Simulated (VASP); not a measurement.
# Rb in VASP: single point with PBE

Aim: the single point of Rb with PBE.

All numbers are computed with VASP 6.6.1; they aren't measurements. Logs are shortened: lines on timing, memory, paths and dates and some standing lists are left out, and cuts for length are marked.

**1. The cell of the first run**

The cell holds a sublattice, 2 atoms: a = 6.372 Å, b = 6.372 Å, c = 6.372 Å, α = 60.00°, β = 60.00°, γ = 60.00°.

**2. Single point, PBE**

Input file INCAR:

```
ALGO = Normal
EDIFF = 1E-6
ENCUT = 400
GGA = PE
GGA_COMPAT = F
ISIF = 2
ISMEAR = 0
LASPH = T
LCHARG = F
LREAL = F
LWAVE = F
NBANDS = 16
NELM = 120
PREC = Accurate
SIGMA = 0.1
```

Input file KPOINTS:

```
k-points
0
Gamma
  6 6 6
```

Input file POSCAR:

```
Rb
1.0
    0.0000000000      4.5058240000      4.5058240000
    4.5058240000      0.0000000000      4.5058240000
    4.5058240000      4.5058240000      0.0000000000
Rb
2
Direct
    0.7500000000      0.7500000000      0.7500000000
    0.2500000000      0.2500000000      0.2500000000
```

Potentials or basis: VASP PAW PBE potentials, release 64 (Rb_sv).

The run is started by

```bash
$ cat potpaw_PBE.64/Rb_sv/POTCAR > POTCAR
$ mpirun -np 1 vasp_std > vasp.out
```

OUTCAR:

```text
EDIFF = 1E-6
   ENCUT = 400
   GGA = PE
   ISIF = 2
   ISMEAR = 0
   LASPH = T
   LREAL = F
   NELM = 120
   PREC = Accurate

 ion  position               nearest neighbor table
   1  0.750  0.750  0.750-   2 4.51   2 4.51   2 4.51   2 4.51   2 4.51   2 4.51
   2  0.250  0.250  0.250-   1 4.51   1 4.51   1 4.51   1 4.51   1 4.51   1 4.51

  LATTYP: Found a face centered cubic cell.
 ALAT       =     9.0116480000

  Lattice vectors:

 A1 = (   0.0000000000,   4.5058240000,   4.5058240000)
 A2 = (   4.5058240000,   0.0000000000,   4.5058240000)
 A3 = (   4.5058240000,   4.5058240000,   0.0000000000)

Analysis of symmetry for initial positions (statically):
=====================================================================
 Subroutine PRICEL returns following result:

  LATTYP: Found a simple cubic cell.
 ALAT       =     4.5058240000

  Lattice vectors:

 A1 = (  -4.5058240000,   0.0000000000,   0.0000000000)
 A2 = (   0.0000000000,   0.0000000000,   4.5058240000)
 A3 = (   0.0000000000,   4.5058240000,   0.0000000000)

   2 primitive cells build up your supercell.

 Routine SETGRP: Setting up the symmetry group for a
 face centered cubic supercell.

 Subroutine GETGRP returns: Found 48 space group operations
 (whereof 48 operations were pure point group operations)
 out of a pool of 48 trial point group operations.

The static configuration has the point symmetry O_h .

Analysis of symmetry for dynamics (positions and initial velocities):
=====================================================================
 Subroutine PRICEL returns following result:

  LATTYP: Found a simple cubic cell.
 ALAT       =     4.5058240000

  Lattice vectors:

 A1 = (  -4.5058240000,   0.0000000000,   0.0000000000)
 A2 = (   0.0000000000,   0.0000000000,   4.5058240000)
 A3 = (   0.0000000000,   4.5058240000,   0.0000000000)

   2 primitive cells build up your supercell.

 Routine SETGRP: Setting up the symmetry group for a
 face centered cubic supercell.

 Subroutine GETGRP returns: Found 48 space group operations
 (whereof 48 operations were pure point group operations)
 out of a pool of 48 trial point group operations.

The dynamic configuration has the point symmetry O_h .

 Subroutine INISYM returns: Found 48 space group operations
 (whereof 48 operations are pure point group operations),
 and found     2 'primitive' translations

----------------------------------------------------------------------------------------

                                     Primitive cell

  volume of cell :      91.4793

  direct lattice vectors                    reciprocal lattice vectors
    -4.505824000  0.000000000  0.000000000    -0.221934989  0.000000000  0.000000000
     0.000000000  0.000000000  4.505824000     0.000000000  0.000000000  0.221934989
     0.000000000  4.505824000  0.000000000     0.000000000  0.221934989  0.000000000

  length of vectors
     4.505824000  4.505824000  4.505824000     0.221934989  0.221934989  0.221934989

  position of ions in fractional coordinates (direct lattice)
     0.500000000  0.500000000  0.500000000

  ion indices of the primitive-cell ions
   primitive index   ion index
                 1           1

----------------------------------------------------------------------------------------

 KPOINTS: k-points

Automatic generation of k-mesh.
 Grid dimensions read from file:
 generate k-points for:    6    6    6

 Generating k-lattice:

  Cartesian coordinates                     Fractional coordinates (reciprocal lattice)
    -0.018494582  0.018494582  0.018494582     0.166666667  0.000000000  0.000000000
     0.018494582 -0.018494582  0.018494582     0.000000000  0.166666667  0.000000000
     0.018494582  0.018494582 -0.018494582     0.000000000  0.000000000  0.166666667

  Length of vectors
     0.032033556  0.032033556  0.032033556

  Shift w.r.t. Gamma in fractional coordinates (k-lattice)
     0.000000000  0.000000000  0.000000000

 Subroutine IBZKPT returns following result:
 ===========================================

 Found     16 irreducible k-points:

 Following reciprocal coordinates:
            Coordinates               Weight
  0.000000  0.000000  0.000000      1.000000
  0.166667  0.000000  0.000000      8.000000
  0.333333  0.000000  0.000000      8.000000
  0.500000  0.000000  0.000000      4.000000
  0.166667  0.166667  0.000000      6.000000
  0.333333  0.166667  0.000000     24.000000
[... 8 lines left out ...]
 -0.333333  0.333333  0.166667     24.000000
 -0.333333  0.500000  0.166667     12.000000
   k-points           NKPTS =     16   k-points in BZ     NKDIM =     16   number of bands    NBANDS=     16
   number of dos      NEDOS =    301   number of ions     NIONS =      2
   total plane-waves  NPLWV =  74088
   dimension x,y,z NGX =    42 NGY =   42 NGZ =   42
   dimension x,y,z NGXF=    84 NGYF=   84 NGZF=   84
   ions per type =               2
   NGX,Y,Z   is equivalent  to a cutoff of  10.96, 10.96, 10.96 a.u.
   NGXF,Y,Z  is equivalent  to a cutoff of  21.91, 21.91, 21.91 a.u.
 SYSTEM =  unknown system
   PREC   = accura    normal or accurate (medium, high low for compatibility)
   ISTART =      0    job   : 0-new  1-cont  2-samecut
   ICHARG =      2    charge: 1-file 2-atom 10-const
   ISPIN  =      1    spin polarized calculation?
   LNONCOLLINEAR =      F non collinear calculations
   LSORBIT =      F    spin-orbit coupling
   LASPH  =      T    aspherical Exc in radial PAW
   ENCUT  =  400.0 eV  29.40 Ry    5.42 a.u.  10.39 10.39 10.39*2*pi/ulx,y,z
   NELM   =    120;   NELMIN=  2; NELMDL= -5     # of ELM steps
   EDIFF  = 0.1E-05   stopping-criterion for ELM
   LREAL  =      F    real-space projection
   EDIFFG = 0.1E-04   stopping-criterion for IOM
   NSW    =      0    number of steps for IOM
   IBRION =     -1    ionic relax: 0-MD 1-quasi-New 2-CG
   NFREE  =      0    steps in history (QN), initial steepest desc. (CG)
   ISIF   =      2    stress and relaxation
   ISYM   =      2    0-nonsym 1-usesym 2-fastsym
   POTIM  = 0.5000    time-step for ionic-motion
   TEBEG  =    0.0;   TEEND  =   0.0 temperature during run
   PSTRESS=    0.0 pullay stress
   NELECT =      18.0000    total number of electrons
   NUPDOWN=      -1.0000    fix difference up-down
   EMIN   =  10.00;   EMAX   =-10.00  energy-range for DOS
   EFERMI =   0.00;   METHOD = LEGACY
   ISMEAR =     0;   SIGMA  =   0.10  broadening in eV -4-tet -1-fermi 0-gaus
   EFERMI_NEDOS =   21; number of points for ismear=-14 and -15
   IALGO  =     38    algorithm
   IMIX   =      4    mixing-type and parameters
     AMIX     =   0.40;   BMIX     =  1.00
     AMIX_MAG =   1.60;   BMIX_MAG =  1.00
  volume/ion in A,a.u.               =      91.48       617.33
  Fermi-wavevector in a.u.,A,eV,Ry     =   0.755756  1.428171  7.771195  0.571167
  Thomas-Fermi vector in A             =   1.853722
   LORBIT       =      0    0 simple, 1 ext, 2 COOP (PROOUT), +10 PAW based schemes
   GGA     = PE    functional components
   LHFCALC =     F    Hartree Fock is set to
   AEXX    =    0.0000 exact exchange contribution
   IVDW    =     0    specifies the selected vdW correction
   LEPSILON=     F    determine dielectric tensor
   LRPA    =     F    only Hartree local field effects (RPA)
 non-spin polarized calculation
 Gauss-broadening in eV      SIGMA  =   0.10
  energy-cutoff  :      400.00
  volume of cell :      182.96
 maximum number of plane-waves:      3347
 NGX is ok and might be reduce to    42
   NGX = 21   NGY = 21   NGZ = 21

 number of electron      18.0000000 magnetization

 Free energy of the ion-electron system (eV)
  ---------------------------------------------------
  ext. energy  EPLUGINS =         0.00000000
  ---------------------------------------------------
  free energy    TOTEN  =        -1.66291066 eV

  energy without entropy =       -1.64395624  energy(sigma->0) =       -1.65343345

 E-fermi :   0.0554     XC(G=0):  -5.4429

 val. band max:        0.0516952702   @ k =  -0.3333   0.3333   0.1667
 cond. band min:       0.0995214993   @ k =   0.5000   0.1667   0.0000
 fundamental gap:      0.0478262291
 Fermi energy:         0.0553950867

 k-point     1 :       0.0000    0.0000    0.0000
  band No.  band energies     occupation
      1     -29.0404      2.00000
      2     -29.0225      2.00000
      3     -13.1737      2.00000
      4     -13.1737      2.00000
      5     -13.1737      2.00000
      6     -13.0616      2.00000
[... 8 lines left out ...]
     15       3.7246      0.00000
     16       4.3929      0.00000

 k-point     2 :       0.1667    0.0000    0.0000
  band No.  band energies     occupation
      1     -29.0392      2.00000
      2     -29.0236      2.00000
      3     -13.1680      2.00000
      4     -13.1667      2.00000
      5     -13.1667      2.00000
      6     -13.0713      2.00000
[... 8 lines left out ...]
     15       3.7226      0.00000
     16       4.2345      0.00000

 k-point     3 :       0.3333    0.0000    0.0000
  band No.  band energies     occupation
      1     -29.0359      2.00000
      2     -29.0269      2.00000
      3     -13.1513      2.00000
      4     -13.1471      2.00000
      5     -13.1471      2.00000
      6     -13.0958      2.00000
[... 8 lines left out ...]
     15       3.0915      0.00000
     16       3.7220      0.00000

 k-point     4 :       0.5000    0.0000    0.0000
  band No.  band energies     occupation
      1     -29.0314      2.00000
      2     -29.0314      2.00000
      3     -13.1255      2.00000
      4     -13.1255      2.00000
      5     -13.1195      2.00000
      6     -13.1195      2.00000
[... 8 lines left out ...]
     15       3.1135      0.00000
     16       3.1135      0.00000
[... 172 lines left out ...]
 k-point    14 :       0.5000    0.3333    0.1667
  band No.  band energies     occupation
      1     -29.0343      2.00000
      2     -29.0284      2.00000
      3     -13.1923      2.00000
      4     -13.1705      2.00000
      5     -13.1526      2.00000
      6     -13.0888      2.00000
[... 8 lines left out ...]
     15       3.0749      0.00000
     16       3.7878      0.00000

 k-point    15 :      -0.3333    0.3333    0.1667
  band No.  band energies     occupation
      1     -29.0313      2.00000
      2     -29.0313      2.00000
      3     -13.1911      2.00000
      4     -13.1911      2.00000
      5     -13.1213      2.00000
      6     -13.1213      2.00000
[... 8 lines left out ...]
     15       3.3506      0.00000
     16       3.3506      0.00000

 k-point    16 :      -0.3333    0.5000    0.1667
  band No.  band energies     occupation
      1     -29.0328      2.00000
      2     -29.0298      2.00000
      3     -13.2069      2.00000
      4     -13.1970      2.00000
      5     -13.1568      2.00000
      6     -13.0851      2.00000
[... 8 lines left out ...]
     15       3.0385      0.00000
     16       3.5269      0.00000

------------------------ aborting loop because EDIFF is reached ----------------------------------------

  FORCE on cell =-STRESS in cart. coord.  units (eV):
  Direction    XX          YY          ZZ          XY          YZ          ZX
  --------------------------------------------------------------------------------------
  -------------------------------------------------------------------------------------
  Total        0.2166115      0.2166115      0.2166115      0.0000000      0.0000000      0.0000000
  in kB        1.8968784      1.8968784      1.8968784      0.0000000      0.0000000      0.0000000
  external PRESSURE =       1.8968784 kB  Pullay stress =       0.0000000 kB

 VOLUME and BASIS-vectors are now :
 -----------------------------------------------------------------------------
  energy-cutoff  :      400.00
  volume of cell :      182.96
      direct lattice vectors                 reciprocal lattice vectors
     0.000000000  4.505824000  4.505824000    -0.110967495  0.110967495  0.110967495
     4.505824000  0.000000000  4.505824000     0.110967495 -0.110967495  0.110967495
     4.505824000  4.505824000  0.000000000     0.110967495  0.110967495 -0.110967495

 POSITION                                       TOTAL-FORCE (eV/Angst)
 -----------------------------------------------------------------------------------
      6.75874      6.75874      6.75874        -0.000000     -0.000000     -0.000000
      2.25291      2.25291      2.25291         0.000000      0.000000      0.000000
 -----------------------------------------------------------------------------------
    total drift:                               -0.000000     -0.000000     -0.000000

  FREE ENERGIE OF THE ION-ELECTRON SYSTEM (eV)
  ---------------------------------------------------
  free  energy   TOTEN  =        -1.6629106648 eV

  energy  without entropy=       -1.6439562429  energy(sigma->0) =       -1.65343345
```

Wall time 33 s (1 thread of AMD EPYC 7R43 (Zen 3), shared host); peak memory 0.2 GiB.

Results:

| Quantity | Value |
| --- | --- |
| Free energy | -1.6629 eV |
| Pressure | 0.2 GPa |
| Band gap on the k mesh | zero (bands 9 and 10 overlap by 0.51 eV) |

The gap in the log of VASP goes by the Fermi energy; the results here count the filled bands.